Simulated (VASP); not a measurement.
# ZrS2 (P-3m1) in VASP: a series of runs

The runs below take ZrS2 through single point, with r2SCAN.

Everything below comes from runs of VASP 6.6.1. Logs are shortened: lines on timing, memory, paths and dates and some standing lists are left out, and cuts for length are marked.

### 1 The cell of the first run

Symmetry: P-3m1, No. 164, trigonal system. Conventional cell: a = 3.638 Å, b = 3.638 Å, c = 5.886 Å, α = 90.00°, β = 90.00°, γ = 120.00°. Zr (site symmetry -3m) has 6 S at 2.56 Å within 3.4 Å. S (site symmetry 3m) has 3 Zr at 2.56 Å within 3.4 Å.

### 2 Single point, r2SCAN, non-collinear spin, zero start, spin-orbit coupling (epitaxial xy strain -1.0%)

File POSCAR:

```
ZrS2
1.0
    3.6376550941      0.0000000000      0.0000000000
   -1.8188275470      3.1503017217      0.0000000000
    0.0000000000      0.0000000000      5.8861405555
Zr S
1 2
Direct
    0.0000000000      0.0000000000      0.0000000000
    0.3333333333      0.6666666667      0.2479262884
    0.6666666667      0.3333333333      0.7520737116
```

File INCAR.step1:

```
SYSTEM = ZrS2
  PREC = Accurate
  ENCUT = 550
  ISMEAR = -1
  SIGMA = 0.02
  LREAL = .False.
  LASPH = .True.
  NELM = 200
  MAGMOM = 0 0 0 0 0 0 0 0 0
  LSORBIT = .True.
  GGA_COMPAT = .False.
  LMAXMIX = 4
  NBANDS = 37
  GGA = PE
  ALGO = Normal
  EDIFF = 1E-5
  LWAVE = .True.
  LCHARG = .False.
```

File INCAR.step2:

```
SYSTEM = ZrS2
  PREC = Accurate
  ENCUT = 550
  EDIFF = 1E-6
  ISMEAR = -1
  SIGMA = 0.02
  LREAL = .False.
  LASPH = .True.
  NELM = 200
  ALGO = Normal
  ISIF = 2
  LWAVE = .False.
  LCHARG = .False.
  MAGMOM = 0 0 0 0 0 0 0 0 0
  LORBIT = 11
  LSORBIT = .True.
  GGA_COMPAT = .False.
  LORBMOM = .True.
  LMAXMIX = 4
  METAGGA = R2SCAN
  LMIXTAU = .True.
  NBANDS = 37
  ISTART = 1
```

File KPOINTS:

```
Automatic mesh
0
Gamma
  12 12 4
  0 0 0
```

Potentials or basis: VASP PAW PBE potentials, release 64 (Zr_sv, S).

Started as:

```console
$ cat potpaw_PBE.64/Zr_sv/POTCAR potpaw_PBE.64/S/POTCAR > POTCAR
$ cp INCAR.step1 INCAR
$ mpirun -np 1 vasp_ncl > vasp.out
$ cp INCAR.step2 INCAR
$ mpirun -np 1 vasp_ncl > vasp.out
```

OUTCAR:

```text
SYSTEM = ZrS2
   PREC = Accurate
   ENCUT = 550
   EDIFF = 1E-6
   ISMEAR = -1
   LREAL = .False.
   LASPH = .True.
   NELM = 200
   ISIF = 2
   LORBIT = 11
   LSORBIT = .True.
   METAGGA = R2SCAN
   ISTART = 1

 ion  position               nearest neighbor table
   1  0.000  0.000  0.000-   2 2.56   3 2.56   2 2.56   3 2.56   3 2.56   2 2.56
   2  0.333  0.667  0.248-   1 2.56   1 2.56   1 2.56
   3  0.667  0.333  0.752-   1 2.56   1 2.56   1 2.56

  LATTYP: Found a hexagonal cell.
 ALAT       =     3.6376550941
 C/A-ratio  =     1.6181139782

  Lattice vectors:

 A1 = (   3.6376550941,   0.0000000000,   0.0000000000)
 A2 = (  -1.8188275470,   3.1503017217,   0.0000000000)
 A3 = (   0.0000000000,   0.0000000000,   5.8861405555)

Analysis of symmetry for initial positions (statically):
=====================================================================
 Subroutine PRICEL returns:
 Original cell was already a primitive cell.

 Routine SETGRP: Setting up the symmetry group for a
 hexagonal supercell.

 Subroutine GETGRP returns: Found 12 space group operations
 (whereof 12 operations were pure point group operations)
 out of a pool of 24 trial point group operations.

The static configuration has the point symmetry D_3d.

Analysis of symmetry for dynamics (positions and initial velocities):
=====================================================================
 Subroutine PRICEL returns:
 Original cell was already a primitive cell.

 Routine SETGRP: Setting up the symmetry group for a
 hexagonal supercell.

 Subroutine GETGRP returns: Found 12 space group operations
 (whereof 12 operations were pure point group operations)
 out of a pool of 24 trial point group operations.

The dynamic configuration has the point symmetry D_3d.

Analysis of structural, dynamic, and magnetic symmetry:
=====================================================================
 Subroutine PRICEL returns:
 Original cell was already a primitive cell.

 Routine SETGRP: Setting up the symmetry group for a
 hexagonal supercell.

 Subroutine GETGRP returns: Found 12 space group operations
 (whereof 12 operations were pure point group operations)
 out of a pool of 24 trial point group operations.

The overall configuration has the point symmetry D_3d.

 Subroutine INISYM returns: Found 12 space group operations
 (whereof 12 operations are pure point group operations),
 and found     1 'primitive' translations

----------------------------------------------------------------------------------------

                                     Primitive cell

  volume of cell :      67.4535

  direct lattice vectors                    reciprocal lattice vectors
     3.637655094  0.000000000  0.000000000     0.274902368  0.158714956  0.000000000
    -1.818827547  3.150301722  0.000000000     0.000000000  0.317429913  0.000000000
     0.000000000  0.000000000  5.886140555     0.000000000  0.000000000  0.169890608

  length of vectors
     3.637655094  3.637655094  5.886140555     0.317429913  0.317429913  0.169890608

  position of ions in fractional coordinates (direct lattice)
     0.000000000  0.000000000  0.000000000
     0.333333333  0.666666667  0.247926288
     0.666666667  0.333333333  0.752073712

  ion indices of the primitive-cell ions
   primitive index   ion index
                 1           1
                 2           2
                 3           3

----------------------------------------------------------------------------------------

 KPOINTS: Automatic mesh

Automatic generation of k-mesh.
 Grid dimensions read from file:
 generate k-points for:   12   12    4

 Generating k-lattice:

  Cartesian coordinates                     Fractional coordinates (reciprocal lattice)
     0.022908531  0.013226246  0.000000000     0.083333333  0.000000000  0.000000000
     0.000000000  0.026452493  0.000000000     0.000000000  0.083333333  0.000000000
     0.000000000  0.000000000  0.042472652     0.000000000  0.000000000  0.250000000

  Length of vectors
     0.026452493  0.026452493  0.042472652

  Shift w.r.t. Gamma in fractional coordinates (k-lattice)
     0.000000000  0.000000000  0.000000000

 Subroutine IBZKPT returns following result:
 ===========================================

 Found     69 irreducible k-points:

 Following reciprocal coordinates:
            Coordinates               Weight
  0.000000  0.000000  0.000000      1.000000
  0.083333  0.000000  0.000000      6.000000
  0.166667  0.000000  0.000000      6.000000
  0.250000  0.000000  0.000000      6.000000
  0.333333 -0.000000  0.000000      6.000000
[... 52 lines left out ...]
   EFERMI =   0.00;   METHOD = LEGACY
   ISMEAR =    -1;   SIGMA  =   0.02  broadening in eV -4-tet -1-fermi 0-gaus
   EFERMI_NEDOS =   21; number of points for ismear=-14 and -15
   IALGO  =     38    algorithm
   IMIX   =      4    mixing-type and parameters
     AMIX     =   0.40;   BMIX     =  1.00
     AMIX_MAG =   1.60;   BMIX_MAG =  1.00
  volume/ion in A,a.u.               =      22.48       151.73
  Fermi-wavevector in a.u.,A,eV,Ry     =   1.160051  2.192179 18.309615  1.345719
  Thomas-Fermi vector in A             =   2.296638
   LORBIT       =     11    0 simple, 1 ext, 2 COOP (PROOUT), +10 PAW based schemes
   METAGGA = R2SCAN    functional components
   LHFCALC =     F    Hartree Fock is set to
   AEXX    =    0.0000 exact exchange contribution
   IVDW    =     0    specifies the selected vdW correction
   LEPSILON=     F    determine dielectric tensor
   LRPA    =     F    only Hartree local field effects (RPA)
  energy-cutoff  :      550.00
  volume of cell :       67.45
 maximum number of plane-waves:      3984
   NGX = 13   NGY = 13   NGZ = 23

 number of electron      24.0000002 magnetization      -0.0000000     -0.0000000     -0.0000000

 number of electron      24.0000002 magnetization       0.0000000      0.0000000      0.0000000

 number of electron      24.0000002 magnetization       0.0000000     -0.0000000      0.0000000

 number of electron      24.0000002 magnetization      -0.0000000     -0.0000000      0.0000000

 Free energy of the ion-electron system (eV)
  ---------------------------------------------------
  ext. energy  EPLUGINS =         0.00000000
  ---------------------------------------------------
  free energy    TOTEN  =       -44.20527636 eV

  energy without entropy =      -44.20527636  energy(sigma->0) =      -44.20527636

 E-fermi :   5.0595     XC(G=0): -10.1734

 val. band max:        4.5674242115   @ k =   0.0833   0.0000   0.0000
 cond. band min:       5.6959096457   @ k =   0.5000   0.0000   0.5000
 fundamental gap:      1.1284854341
 Fermi energy:         5.0595117700

 k-point     1 :       0.0000    0.0000    0.0000
  band No.  band energies     occupation
      1     -46.0691      1.00000
      2     -46.0691      1.00000
      3     -24.4918      1.00000
      4     -24.4918      1.00000
      5     -22.8182      1.00000
      6     -22.8182      1.00000
[... 925 lines left out ...]
     35      12.3097      0.00000
     36      12.3097      0.00000

 [... further k-points ...]

 [bands above 36 left out]

------------------------ aborting loop because EDIFF is reached ----------------------------------------

  FORCE on cell =-STRESS in cart. coord.  units (eV):
  Direction    XX          YY          ZZ          XY          YZ          ZX
  --------------------------------------------------------------------------------------
  -------------------------------------------------------------------------------------
  Total        1.0813261      1.0813261      0.3819900      0.0000000      0.0000000      0.0000000
  in kB       25.6840180     25.6840180      9.0731541      0.0000000      0.0000000      0.0000000
  external PRESSURE =      20.1470634 kB  Pullay stress =       0.0000000 kB

 VOLUME and BASIS-vectors are now :
 -----------------------------------------------------------------------------
  energy-cutoff  :      550.00
  volume of cell :       67.45
      direct lattice vectors                 reciprocal lattice vectors
     3.637655094  0.000000000  0.000000000     0.274902368  0.158714956  0.000000000
    -1.818827547  3.150301722  0.000000000     0.000000000  0.317429913  0.000000000
     0.000000000  0.000000000  5.886140555     0.000000000  0.000000000  0.169890608

 POSITION                                       TOTAL-FORCE (eV/Angst)
 -----------------------------------------------------------------------------------
      0.00000      0.00000      0.00000        -0.000000      0.000000      0.000000
     -0.00000      2.10020      1.45933        -0.000000      0.000000     -0.037393
      1.81883      1.05010      4.42681         0.000000      0.000000      0.037393
 -----------------------------------------------------------------------------------
    total drift:                                0.000000      0.000000      0.000000

  FREE ENERGIE OF THE ION-ELECTRON SYSTEM (eV)
  ---------------------------------------------------
  free  energy   TOTEN  =       -44.2052763620 eV

  energy  without entropy=      -44.2052763620  energy(sigma->0) =      -44.20527636

 orbital moment (x)

 # of ion     p       d       tot
 ----------------------------------------
  1         0.000   0.000   0.000
  2         0.000   0.000   0.000
  3         0.000   0.000   0.000
 ----------------------------------------
            0.000   0.000   0.000

 orbital moment (y)

 # of ion     p       d       tot
 ----------------------------------------
  1         0.000   0.000   0.000
  2         0.000   0.000   0.000
  3         0.000   0.000   0.000
 ----------------------------------------
            0.000   0.000   0.000

 orbital moment (z)

 # of ion     p       d       tot
 ----------------------------------------
  1         0.000   0.000   0.000
  2         0.000   0.000   0.000
  3         0.000   0.000   0.000
 ----------------------------------------
            0.000   0.000   0.000

 Spin-Orbit-Coupling matrix elements

 Ion:    1  E_soc:     -0.1309345
 l=   1
     0.0000000    -0.0212710    -0.0213023
    -0.0212710     0.0000000    -0.0212710
    -0.0213023    -0.0212710     0.0000000
 l=   2
     0.0000000    -0.0001250     0.0000000    -0.0001250    -0.0003931
    -0.0001250     0.0000000    -0.0002863    -0.0001570    -0.0001250
     0.0000000    -0.0002863     0.0000000    -0.0002863     0.0000000
    -0.0001250    -0.0001570    -0.0002863     0.0000000    -0.0001250
    -0.0003931    -0.0001250     0.0000000    -0.0001250     0.0000000
 l=   3
     0.0000000     0.0000000     0.0000000     0.0000000     0.0000000     0.0000000     0.0000000
     0.0000000     0.0000000     0.0000000     0.0000000     0.0000000     0.0000000     0.0000000
     0.0000000     0.0000000     0.0000000     0.0000000     0.0000000     0.0000000     0.0000000
     0.0000000     0.0000000     0.0000000     0.0000000     0.0000000     0.0000000     0.0000000
[... 29 lines left out ...]
 l=   2
     0.0000000     0.0000000     0.0000000     0.0000000     0.0000000
     0.0000000     0.0000000     0.0000000     0.0000000     0.0000000
     0.0000000     0.0000000     0.0000000     0.0000000     0.0000000
     0.0000000     0.0000000     0.0000000     0.0000000     0.0000000
     0.0000000     0.0000000     0.0000000     0.0000000     0.0000000
 l=   3
     0.0000000     0.0000000     0.0000000     0.0000000     0.0000000     0.0000000     0.0000000
     0.0000000     0.0000000     0.0000000     0.0000000     0.0000000     0.0000000     0.0000000
     0.0000000     0.0000000     0.0000000     0.0000000     0.0000000     0.0000000     0.0000000
     0.0000000     0.0000000     0.0000000     0.0000000     0.0000000     0.0000000     0.0000000
     0.0000000     0.0000000     0.0000000     0.0000000     0.0000000     0.0000000     0.0000000
     0.0000000     0.0000000     0.0000000     0.0000000     0.0000000     0.0000000     0.0000000
     0.0000000     0.0000000     0.0000000     0.0000000     0.0000000     0.0000000     0.0000000

 total charge

# of ion       s       p       d       tot
------------------------------------------
    1        2.168   6.029   1.395   9.592
    2        1.336   2.448   0.000   3.783
    3        1.336   2.448   0.000   3.783
--------------------------------------------------
tot          4.839  10.924   1.395  17.158

 magnetization (x)

# of ion       s       p       d       tot
------------------------------------------
    1        0.000   0.000   0.000   0.000
    2        0.000  -0.000   0.000  -0.000
    3        0.000  -0.000   0.000  -0.000
--------------------------------------------------
tot          0.000  -0.000   0.000  -0.000

 magnetization (y)

# of ion       s       p       d       tot
------------------------------------------
    1       -0.000   0.000   0.000  -0.000
    2        0.000   0.000   0.000   0.000
    3       -0.000   0.000   0.000  -0.000
--------------------------------------------------
tot         -0.000   0.000   0.000  -0.000

 magnetization (z)

# of ion       s       p       d       tot
------------------------------------------
    1        0.000   0.000   0.000   0.000
    2        0.000   0.000   0.000   0.000
    3        0.000   0.000   0.000   0.000
--------------------------------------------------
tot          0.000   0.000   0.000   0.000
```

Run time: 40 min. Hardware: 1 thread of Oxide Virtual Turin-like, shared host; peak memory 0.54 GiB.

Results:

```
Free energy                                           : -44.2053 eV
Pressure                                              : 2.0 GPa
Largest force                                         : 0.037 eV/Å
Net moment                                            : 0.00 μB per cell
Valence electrons inside the program's atomic spheres : Zr 9.59; S 3.78
```

Forces in eV/Å, atoms in the order of the input:
```
Zr   0.000  0.000  0.000
S    0.000  0.000 -0.037
S    0.000  0.000  0.037
```

Moments on the atoms (μB; x, y, z):
```
Zr  0.00 0.00 0.00
S   0.00 0.00 0.00
S   0.00 0.00 0.00
```

Caveat: the cell differs from its parent crystal (epitaxial xy strain -1.0%); the PAW data sets were made with another functional, which shifts forces and pressure a little.

(Continued in part 2 of 3.)
